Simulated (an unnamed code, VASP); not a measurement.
Two plane-wave programs on Ta2Si

```xyz
3
Lattice="4.6178 0.0000 0.0000 -2.3089 3.9991 0.0000 0.0000 0.0000 2.7765" Properties=species:S:1:pos:R:3 pbc="T T T"
Ta    0.0000    2.6661    1.3883
Ta    2.3089    1.3330    1.3883
Si    0.0000    0.0000    0.0000
```

Alike in both runs: functional PBE; k mesh 6 × 6 × 4; occupations gaussian, width 0.1 eV; no spin polarisation.

The unnamed code relaxed the structure, and its values are those at the end. VASP's run is a single point on that final structure, the one shown.

|  | VASP | unnamed code |
| --- | --- | --- |
| version | VASP 6.6.1 | unnamed code |
| potentials or method | VASP PAW PBE potentials, release 64 (Ta_pv, Si) | scalar-relativistic, plane waves, PAW |
| plane-wave cutoff (eV) | 500 | 420 |
| valence electrons in the cell | 26 | 30 |

The unnamed code gave:

| Property | Result |
| --- | --- |
| gap on the k mesh at the Fermi level (eV) | none |
| pressure (GPa) | 0.0 |

What did VASP give for the same quantities?

gap on the k mesh at the Fermi level (eV): none; pressure (GPa): 0.2.

A gap of «none» marks a metal or a gap that the smearing closes. VASP's potentials hold 26 valence electrons a cell and the unnamed code's 30, so a difference there can come from the potentials and not from the codes.

The k mesh is coarse, so the values compare programs but aren't converged. Spin-orbit coupling is off throughout.

How long it took:

|  | unnamed code | VASP |
| --- | --- | --- |
| wall time | 12 s | not given |
| run on | 1 thread | 1 core |
| processor | Intel Xeon 6975P-C (Granite Rapids) | Intel Xeon 8481C |
| launch command | `dft run input.yaml --threads 1 --pin off --max-ram 2560MiB --backend cpu --events-out ev --progress --plain --runs-dir out` | `mpirun -np 1 vasp_std > vasp.out` |

Each run was timed once on a shared host, so it is rough. The unnamed code's time covers its whole relaxation, of 14 steps. The unnamed code was a development build. These times show the scale of the cost.
